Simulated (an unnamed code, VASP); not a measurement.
# One calculation of Ag, two programs

```xyz
1
Lattice="0.0000 2.0431 2.0431 1.9614 0.0000 2.0431 1.9614 2.0431 0.0000" Properties=species:S:1:pos:R:3 pbc="T T T"
Ag    0.0000    0.0000    0.0000
```

Change from the starting cell: strain -0.0400 x Voigt [1, 0, 0, 0, 0, 0], atoms carried along.

Alike in both runs: task single point; functional PBE; k mesh 20 × 20 × 20; occupations gaussian, width 0.15 eV; no spin polarisation.

```csv
,VASP,unnamed code
version,VASP 6.6.1,unnamed code
potentials or method,"VASP PAW PBE potentials, release 64 (Ag)","scalar-relativistic, plane waves, PAW"
plane-wave cutoff (eV),520,420
valence electrons in the cell,11,19
```

VASP gave:

| Quantity | Value |
| --- | --- |
| gap on the k mesh at the Fermi level (eV) | none |
| pressure (GPa) | 9.9 |
| traceless stress, the component that is largest in VASP (GPa) | 1.11 |

Estimate the unnamed code's values.

gap on the k mesh at the Fermi level (eV): none; pressure (GPa): 10.1; traceless stress, the component that is largest in VASP (GPa): 1.11.

A gap of «none» marks a metal or a gap that the smearing closes. The functional is the same, so the differences come from potentials, cutoffs and numerics. VASP's potentials hold 11 valence electrons a cell and the unnamed code's 19, so a difference there can come from the potentials and not from the codes.

Cost of the runs:

|  | VASP | unnamed code |
| --- | --- | --- |
| wall time | not given | 7.8 s |
| run on | 1 core | 1 thread |
| processor | Intel Xeon 6975P-C (Granite Rapids) | Arm Neoverse V1 |
| launch command | `mpirun -np 1 vasp_std > vasp.out` | `dft run input.yaml --threads 1 --pin off --max-ram 2560MiB --backend cpu --events-out ev --progress --plain --runs-dir out` |

Each time is that of a single run on a shared host, so it is rough. A time includes anything else that the run computed. The unnamed code was a development build. These times show the scale of the cost.
